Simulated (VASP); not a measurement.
# CeO2 (fluorite type) (Fm-3m) in VASP: a series of runs

CeO2 (fluorite type) is run at these levels: r2SCAN; tasks: single point.

Everything below comes from runs of VASP 6.6.1. Logs are shortened: lines on timing, memory, paths and dates and some standing lists are left out, and cuts for length are marked.

### Step 1. The cell of the first run

It takes space group Fm-3m (No. 225, cubic). The conventional cell has a = 5.428 Å, b = 5.428 Å, c = 5.428 Å, α = 90.00°, β = 90.00°, γ = 90.00°. Ce (site symmetry m-3m) has 8 O at 2.35 Å within 3.1 Å. O (site symmetry -43m) has 4 Ce at 2.35 Å and 6 O at 2.71 Å within 3.1 Å.

### Step 2. Single point, r2SCAN

POSCAR

```
CeO2
1.0
    0.0000000000      2.7139359029      2.7139359029
    2.7139359029      0.0000000000      2.7139359029
    2.7139359029      2.7139359029      0.0000000000
Ce O
1 2
Direct
    0.0000000000      0.0000000000      0.0000000000
    0.2500000000      0.2500000000      0.2500000000
    0.7500000000      0.7500000000      0.7500000000
```

INCAR.step1

```
PREC = Accurate
ENCUT = 520
ISMEAR = -1
SIGMA = 0.1
LREAL = F
LASPH = T
NELM = 100
NBANDS = 19
GGA = PE
ALGO = Normal
EDIFF = 1E-4
LWAVE = T
LCHARG = F
```

INCAR.step2

```
PREC = Accurate
ENCUT = 520
EDIFF = 1E-6
ISMEAR = -1
SIGMA = 0.1
LREAL = F
LASPH = T
NELM = 100
ALGO = Normal
ISIF = 2
LWAVE = F
LCHARG = F
METAGGA = R2SCAN
LMIXTAU = T
NBANDS = 19
ISTART = 1
```

KPOINTS

```
regular mesh
0
Gamma
  11 11 11
```

Potentials or basis: VASP PAW PBE potentials, release 64 (Ce, O).

Launch:

```console
cat potpaw_PBE.64/Ce/POTCAR potpaw_PBE.64/O/POTCAR > POTCAR
cp INCAR.step1 INCAR
mpirun -np 1 vasp_std > vasp.out
cp INCAR.step2 INCAR
mpirun -np 1 vasp_std > vasp.out
```

OUTCAR:

```text
PREC = Accurate
   ENCUT = 520
   EDIFF = 1E-6
   ISMEAR = -1
   LREAL = F
   LASPH = T
   NELM = 100
   ISIF = 2
   METAGGA = R2SCAN
   ISTART = 1

 ion  position               nearest neighbor table
   1  0.000  0.000  0.000-   2 2.35   3 2.35   3 2.35   3 2.35   3 2.35   2 2.35   2 2.35   2 2.35

   2  0.250  0.250  0.250-   1 2.35   1 2.35   1 2.35   1 2.35
   3  0.750  0.750  0.750-   1 2.35   1 2.35   1 2.35   1 2.35

  LATTYP: Found a face centered cubic cell.
 ALAT       =     5.4278718058

  Lattice vectors:

 A1 = (   0.0000000000,   2.7139359029,   2.7139359029)
 A2 = (   2.7139359029,   0.0000000000,   2.7139359029)
 A3 = (   2.7139359029,   2.7139359029,   0.0000000000)

Analysis of symmetry for initial positions (statically):
=====================================================================
 Subroutine PRICEL returns:
 Original cell was already a primitive cell.

 Routine SETGRP: Setting up the symmetry group for a
 face centered cubic supercell.

 Subroutine GETGRP returns: Found 48 space group operations
 (whereof 48 operations were pure point group operations)
 out of a pool of 48 trial point group operations.

The static configuration has the point symmetry O_h .

Analysis of symmetry for dynamics (positions and initial velocities):
=====================================================================
 Subroutine PRICEL returns:
 Original cell was already a primitive cell.

 Routine SETGRP: Setting up the symmetry group for a
 face centered cubic supercell.

 Subroutine GETGRP returns: Found 48 space group operations
 (whereof 48 operations were pure point group operations)
 out of a pool of 48 trial point group operations.

The dynamic configuration has the point symmetry O_h .

 Subroutine INISYM returns: Found 48 space group operations
 (whereof 48 operations are pure point group operations),
 and found     1 'primitive' translations

----------------------------------------------------------------------------------------

                                     Primitive cell

  volume of cell :      39.9787

  direct lattice vectors                    reciprocal lattice vectors
     0.000000000  2.713935903  2.713935903    -0.184234270  0.184234270  0.184234270
     2.713935903  0.000000000  2.713935903     0.184234270 -0.184234270  0.184234270
     2.713935903  2.713935903  0.000000000     0.184234270  0.184234270 -0.184234270

  length of vectors
     3.838084961  3.838084961  3.838084961     0.319103116  0.319103116  0.319103116

  position of ions in fractional coordinates (direct lattice)
     0.000000000  0.000000000  0.000000000
     0.250000000  0.250000000  0.250000000
     0.750000000  0.750000000  0.750000000

  ion indices of the primitive-cell ions
   primitive index   ion index
                 1           1
                 2           2
                 3           3

----------------------------------------------------------------------------------------

 KPOINTS: regular mesh

Automatic generation of k-mesh.
 Grid dimensions read from file:
 generate k-points for:   11   11   11

 Generating k-lattice:

  Cartesian coordinates                     Fractional coordinates (reciprocal lattice)
    -0.016748570  0.016748570  0.016748570     0.090909091  0.000000000  0.000000000
     0.016748570 -0.016748570  0.016748570     0.000000000  0.090909091  0.000000000
     0.016748570  0.016748570 -0.016748570     0.000000000  0.000000000  0.090909091

  Length of vectors
     0.029009374  0.029009374  0.029009374

  Shift w.r.t. Gamma in fractional coordinates (k-lattice)
     0.000000000  0.000000000  0.000000000

 Subroutine IBZKPT returns following result:
 ===========================================

 Found     56 irreducible k-points:

 Following reciprocal coordinates:
            Coordinates               Weight
  0.000000  0.000000  0.000000      1.000000
  0.090909  0.000000  0.000000      8.000000
  0.181818  0.000000  0.000000      8.000000
  0.272727  0.000000  0.000000      8.000000
  0.363636  0.000000  0.000000      8.000000
  0.454545  0.000000  0.000000      8.000000
[... 16 lines left out ...]
 -0.272727  0.181818  0.000000     24.000000
 -0.181818  0.181818  0.000000     12.000000
 [... further k-points ...]
   k-points           NKPTS =     56   k-points in BZ     NKDIM =     56   number of bands    NBANDS=     19
   number of dos      NEDOS =    301   number of ions     NIONS =      3
   total plane-waves  NPLWV =  27000
   dimension x,y,z NGX =    30 NGY =   30 NGZ =   30
   dimension x,y,z NGXF=    60 NGYF=   60 NGZF=   60
   ions per type =               1   2
   NGX,Y,Z   is equivalent  to a cutoff of  12.99, 12.99, 12.99 a.u.
   NGXF,Y,Z  is equivalent  to a cutoff of  25.99, 25.99, 25.99 a.u.
 SYSTEM =  unknown system
   PREC   = accura    normal or accurate (medium, high low for compatibility)
   ISTART =      1    job   : 0-new  1-cont  2-samecut
   ICHARG =      0    charge: 1-file 2-atom 10-const
   ISPIN  =      1    spin polarized calculation?
   LNONCOLLINEAR =      F non collinear calculations
   LSORBIT =      F    spin-orbit coupling
   LASPH  =      T    aspherical Exc in radial PAW
   ENCUT  =  520.0 eV  38.22 Ry    6.18 a.u.   7.14  7.14  7.14*2*pi/ulx,y,z
   NELM   =    100;   NELMIN=  2; NELMDL=  0     # of ELM steps
   EDIFF  = 0.1E-05   stopping-criterion for ELM
   LREAL  =      F    real-space projection
   EDIFFG = 0.1E-04   stopping-criterion for IOM
   NSW    =      0    number of steps for IOM
   IBRION =     -1    ionic relax: 0-MD 1-quasi-New 2-CG
   NFREE  =      0    steps in history (QN), initial steepest desc. (CG)
   ISIF   =      2    stress and relaxation
   ISYM   =      2    0-nonsym 1-usesym 2-fastsym
   POTIM  = 0.5000    time-step for ionic-motion
   TEBEG  =    0.0;   TEEND  =   0.0 temperature during run
   PSTRESS=    0.0 pullay stress
   NELECT =      24.0000    total number of electrons
   NUPDOWN=      -1.0000    fix difference up-down
   EMIN   =  10.00;   EMAX   =-10.00  energy-range for DOS
   EFERMI =   0.00;   METHOD = LEGACY
   ISMEAR =    -1;   SIGMA  =   0.10  broadening in eV -4-tet -1-fermi 0-gaus
   EFERMI_NEDOS =   21; number of points for ismear=-14 and -15
   IALGO  =     38    algorithm
   IMIX   =      4    mixing-type and parameters
     AMIX     =   0.40;   BMIX     =  1.00
     AMIX_MAG =   1.60;   BMIX_MAG =  1.00
  volume/ion in A,a.u.               =      13.33        89.93
  Fermi-wavevector in a.u.,A,eV,Ry     =   1.381027  2.609764 25.949534  1.907237
  Thomas-Fermi vector in A             =   2.505850
   LORBIT       =      0    0 simple, 1 ext, 2 COOP (PROOUT), +10 PAW based schemes
   METAGGA = R2SCAN    functional components
   LHFCALC =     F    Hartree Fock is set to
   AEXX    =    0.0000 exact exchange contribution
   IVDW    =     0    specifies the selected vdW correction
   LEPSILON=     F    determine dielectric tensor
   LRPA    =     F    only Hartree local field effects (RPA)
 non-spin polarized calculation
  energy-cutoff  :      520.00
  volume of cell :       39.98
 maximum number of plane-waves:      1086
 NGX is ok and might be reduce to    30

 number of electron      23.9999991 magnetization

 Free energy of the ion-electron system (eV)
  ---------------------------------------------------
  ext. energy  EPLUGINS =         0.00000000
  ---------------------------------------------------
  free energy    TOTEN  =       -54.03149528 eV

  energy without entropy =      -54.03147255  energy(sigma->0) =      -54.03148392

 E-fermi :   6.0029     XC(G=0): -12.0040

 val. band max:        4.9908107507   @ k =  -0.2727   0.2727   0.0000
 cond. band min:       7.1765115247   @ k =  -0.4545   0.0909   0.0000
 fundamental gap:      2.1857007740
 Fermi energy:         6.0029405358

 k-point     1 :       0.0000    0.0000    0.0000
  band No.  band energies     occupation
      1     -28.5820      2.00000
      2     -12.2958      2.00000
      3     -11.4001      2.00000
      4     -10.2179      2.00000
      5     -10.2179      2.00000
      6     -10.2179      2.00000
[... 11 lines left out ...]
     18       8.1472      0.00000
     19       8.1472      0.00000

 k-point     2 :       0.0909    0.0000    0.0000
  band No.  band energies     occupation
      1     -28.5657      2.00000
      2     -12.5765      2.00000
      3     -11.4593      2.00000
      4     -10.2375      2.00000
      5     -10.2375      2.00000
      6      -9.9317      2.00000
[... 11 lines left out ...]
     18       8.0959      0.00000
     19       8.0959      0.00000

 k-point     3 :       0.1818    0.0000    0.0000
  band No.  band energies     occupation
      1     -28.5210      2.00000
      2     -13.1268      2.00000
      3     -11.6387      2.00000
      4     -10.2892      2.00000
      5     -10.2892      2.00000
      6      -9.3320      2.00000
[... 11 lines left out ...]
     18       8.0064      0.00000
     19       8.0064      0.00000

 k-point     4 :       0.2727    0.0000    0.0000
  band No.  band energies     occupation
      1     -28.4615      2.00000
      2     -13.6681      2.00000
      3     -11.8653      2.00000
      4     -10.3553      2.00000
      5     -10.3553      2.00000
      6      -8.7073      2.00000
[... 11 lines left out ...]
     18       7.9699      0.00000
     19       7.9699      0.00000

 k-point     5 :       0.3636    0.0000    0.0000
  band No.  band energies     occupation
      1     -28.4057      2.00000
      2     -14.0826      2.00000
      3     -12.0579      2.00000
      4     -10.4144      2.00000
      5     -10.4144      2.00000
      6      -8.2067      2.00000
[... 11 lines left out ...]
     18       7.9919      0.00000
     19       7.9919      0.00000

 k-point     6 :       0.4545    0.0000    0.0000
  band No.  band energies     occupation
      1     -28.3717      2.00000
      2     -14.3058      2.00000
      3     -12.1655      2.00000
      4     -10.4487      2.00000
      5     -10.4487      2.00000
      6      -7.9286      2.00000
[... 11 lines left out ...]
     18       8.0254      0.00000
     19       8.0546      0.00000

 k-point     7 :       0.0909    0.0909    0.0000
  band No.  band energies     occupation
      1     -28.5602      2.00000
      2     -12.6574      2.00000
      3     -11.4657      2.00000
      4     -10.2680      2.00000
      5     -10.2680      2.00000
      6      -9.8143      2.00000
[... 11 lines left out ...]
     18       8.1061      0.00000
     19       8.1061      0.00000

 k-point     8 :       0.1818    0.0909    0.0000
  band No.  band energies     occupation
      1     -28.5247      2.00000
      2     -13.0764      2.00000
      3     -11.6302      2.00000
      4     -10.3284      2.00000
      5     -10.2498      2.00000
      6      -9.3752      2.00000
[... 256 lines left out ...]
 k-point    20 :       0.4545    0.1818    0.0000
  band No.  band energies     occupation
      1     -28.3597      2.00000
      2     -14.1563      2.00000
      3     -12.7567      2.00000
      4     -10.5624      2.00000
      5      -9.7578      2.00000
      6      -8.1568      2.00000
[... 11 lines left out ...]
     18       7.9173      0.00000
     19       8.0854      0.00000

 k-point    21 :      -0.4545    0.1818    0.0000
  band No.  band energies     occupation
      1     -28.3405      2.00000
      2     -14.1894      2.00000
      3     -13.0032      2.00000
      4     -10.5460      2.00000
      5      -9.5790      2.00000
      6      -8.1437      2.00000
[... 11 lines left out ...]
     18       7.8925      0.00000
     19       8.1471      0.00000

 k-point    22 :      -0.3636    0.1818    0.0000
  band No.  band energies     occupation
      1     -28.3519      2.00000
      2     -14.0915      2.00000
      3     -13.0348      2.00000
      4     -10.4925      2.00000
      5      -9.4982      2.00000
      6      -8.3053      2.00000
[... 11 lines left out ...]
     18       7.8442      0.00000
     19       8.1104      0.00000

 k-point    23 :      -0.2727    0.1818    0.0000
  band No.  band energies     occupation
      1     -28.3896      2.00000
      2     -13.9065      2.00000
      3     -12.8178      2.00000
      4     -10.4172      2.00000
      5      -9.5512      2.00000
      6      -8.5845      2.00000
[... 11 lines left out ...]
     18       7.8065      0.00000
     19       8.0109      0.00000

 k-point    24 :      -0.1818    0.1818    0.0000
  band No.  band energies     occupation
      1     -28.4413      2.00000
      2     -13.6650      2.00000
      3     -12.3905      2.00000
      4     -10.3432      2.00000
      5      -9.8024      2.00000
      6      -8.8569      2.00000
[... 11 lines left out ...]
     18       7.8198      0.00000
     19       7.9338      0.00000

 [... further k-points ...]
[... 5 lines left out ...]
  --------------------------------------------------------------------------------------
  -------------------------------------------------------------------------------------
  Total        0.1939260      0.1939260      0.1939260      0.0000000      0.0000000     -0.0000000
  in kB        7.7717324      7.7717324      7.7717324      0.0000000      0.0000000     -0.0000000
  external PRESSURE =       7.7717324 kB  Pullay stress =       0.0000000 kB

 VOLUME and BASIS-vectors are now :
 -----------------------------------------------------------------------------
  energy-cutoff  :      520.00
  volume of cell :       39.98
      direct lattice vectors                 reciprocal lattice vectors
     0.000000000  2.713935903  2.713935903    -0.184234270  0.184234270  0.184234270
     2.713935903  0.000000000  2.713935903     0.184234270 -0.184234270  0.184234270
     2.713935903  2.713935903  0.000000000     0.184234270  0.184234270 -0.184234270

 POSITION                                       TOTAL-FORCE (eV/Angst)
 -----------------------------------------------------------------------------------
      0.00000      0.00000      0.00000         0.000000      0.000000      0.000000
      1.35697      1.35697      1.35697        -0.000000     -0.000000     -0.000000
      4.07090      4.07090      4.07090         0.000000      0.000000      0.000000
 -----------------------------------------------------------------------------------
    total drift:                                0.000000     -0.000000      0.000000

  FREE ENERGIE OF THE ION-ELECTRON SYSTEM (eV)
  ---------------------------------------------------
  free  energy   TOTEN  =       -54.0314952799 eV

  energy  without entropy=      -54.0314725532  energy(sigma->0) =      -54.03148392
```

It took 2.2 min on 1 thread of Intel Xeon 6975P-C (Granite Rapids), shared host; peak memory 0.2 GiB.

What came out:

```yaml
Free_energy: -54.0315 eV
Pressure: 0.8 GPa
Band_gap_on_the_k_mesh: 2.19 eV (least direct gap 2.27 eV)
```

Levels at points of the mesh, in eV from the valence-band top:
```tsv
k point	band 8	band 9	band 10	band 11	band 12	band 13	band 14	band 15	band 16	band 17
(0.00, 0.00, 0.00)	-3.91	-3.91	-0.61	-0.61	-0.61	2.59	2.59	2.59	2.74	3.16
```

Caveat: the PAW data sets were made with another functional, which shifts forces and pressure a little; spin-orbit coupling is left out, which moves the levels of the heavy elements; an odd mesh through Γ misses points on the zone boundary, where band edges can lie.

(Part 1 of 3 ends here.)
